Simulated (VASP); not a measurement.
A run of VASP 6.6.1 is set up as follows.

Contents of INCAR:

```
SYSTEM = Be2CdTe3
PREC     = Accurate       ! precision mode
ENCUT    = 600            ! plane-wave cutoff, eV
EDIFF    = 1E-6           ! SCF threshold, eV
ISMEAR   = 0              ! smearing method
SIGMA    = 0.1            ! smearing width, eV
LREAL    = .FALSE.        ! projectors in reciprocal space
LASPH    = .TRUE.         ! aspherical terms in the spheres
NELM     = 120            ! most SCF steps
ALGO     = Normal         ! electronic algorithm
ISIF     = 2              ! what is computed and relaxed
LWAVE    = .FALSE.        ! write WAVECAR
LCHARG   = .TRUE.         ! write CHGCAR
GGA      = PE             ! functional
LELF     = .TRUE.         ! ELF
LVHAR    = .TRUE.       
NBANDS   = 46             ! bands
GGA_COMPAT= .FALSE.
```

Contents of KPOINTS:

```
regular mesh
0
G
  4 4 2
  0 0 0
```

POSCAR

```
Be2CdTe3
1.0
    0.0000000000      0.0000000000     -6.0462329981
    2.0849393984     -6.3083142005      3.0231164991
   -8.3397575934      0.0000000000      0.0000000000
Be Cd Te
4 2 6
Direct
    0.3291533933      0.6575787909      0.6643946977
    0.3291533933      0.6575787909      0.1643946977
    0.6715746024      0.3424212091      0.8356053023
    0.6715746024      0.3424212091      0.3356053023
    0.0068050169      0.0000000000      0.5000000000
    0.0068050169      0.0000000000      1.0000000000
    0.0902897628      0.6304081280      0.9076020320
    0.0902897628      0.6304081280      0.4076020320
    0.4598816347      0.3695918720      0.5923979680
    0.4598816347      0.3695918720      0.0923979680
    0.6922955899      1.0000000000      0.7500000000
    0.6922955899      0.0000000000      0.2500000000
```

Potentials or basis: VASP PAW PBE potentials, release 64 (Be, Cd, Te).

Launch:

```bash
$ cat potpaw_PBE.64/Be/POTCAR potpaw_PBE.64/Cd/POTCAR potpaw_PBE.64/Te/POTCAR > POTCAR
$ mpirun -np 1 vasp_std > vasp.out
```

Task: Predict the band gap on the k mesh.

Result: 1.75 eV.

Task: What does it give for the largest force?

Result: 0.022 eV/Å.

Task: Predict the pressure.

Result: 0.2 GPa.

Stress tensor (GPa, compression positive):
```
0.40 0.00 0.00
0.00 0.07 0.00
0.00 0.00 0.01
```

Caveat: spin-orbit coupling is left out, which moves the levels of the heavy elements. A k mesh can miss the band edges.

Time and hardware: the PBE single point behind this (12 atoms in its input) needed 10 min of wall time on one MPI rank of virtual AMD Turin. The host was shared with other jobs, which can slow a run.
